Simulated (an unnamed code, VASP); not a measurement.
# AlH3 in VASP and in the unnamed code

```
Al H
1.0
    -3.42764    3.42764    1.69056
     3.42764   -3.42764    1.69056
     3.42764    3.42764   -1.69056
Al H
2 6
Direct
  0.00000 0.00000 0.00000
  0.75000 0.25000 0.50000
  0.50000 0.50000 0.00000
  0.87500 0.62500 0.75000
  0.87500 0.12500 0.25000
  0.87500 0.12500 0.75000
  0.37500 0.12500 0.25000
  0.25000 0.75000 0.50000
```

Alike in both runs: functional PBE; k mesh 10 × 10 × 10; occupations gaussian, width 0.02 eV; no spin polarisation.

The unnamed code relaxed the structure, and its values are those at the end. VASP's run is a single point on that final structure, the one shown.

|  | VASP | unnamed code |
| --- | --- | --- |
| version | VASP 6.6.1 | unnamed code |
| potentials or method | VASP PAW PBE potentials, release 64 (Al, H), cutoff 520 eV | scalar-relativistic, plane waves, PAW |
| valence electrons in the cell | 12 | 12 |

|  | VASP | unnamed code | unnamed code less VASP |
| --- | --- | --- | --- |
| gap on the k mesh at the Fermi level (eV) | 1.28 | 1.29 | +0.012 |
| least direct gap on the mesh (eV) | 2.46 | 2.47 | +0.007 |
| pressure (GPa) | -0.1 | 0.0 | +0.17 |

Run times:

|  | VASP | unnamed code |
| --- | --- | --- |
| wall time | not given | 12 s |
| run on | 1 core | 1 thread |
| processor | Intel Xeon 6975P-C (Granite Rapids) | Arm Neoverse V2 |
| launch command | `mpirun -np 1 vasp_std > vasp.out` | `dft run input.yaml --threads 1 --pin off --max-ram 2048MiB --backend cpu --events-out ev --progress --plain --runs-dir out` |

Each run was timed once on a host shared with other jobs, which can slow it. The unnamed code's time covers its whole relaxation, of 2 steps. The unnamed code was a development build.
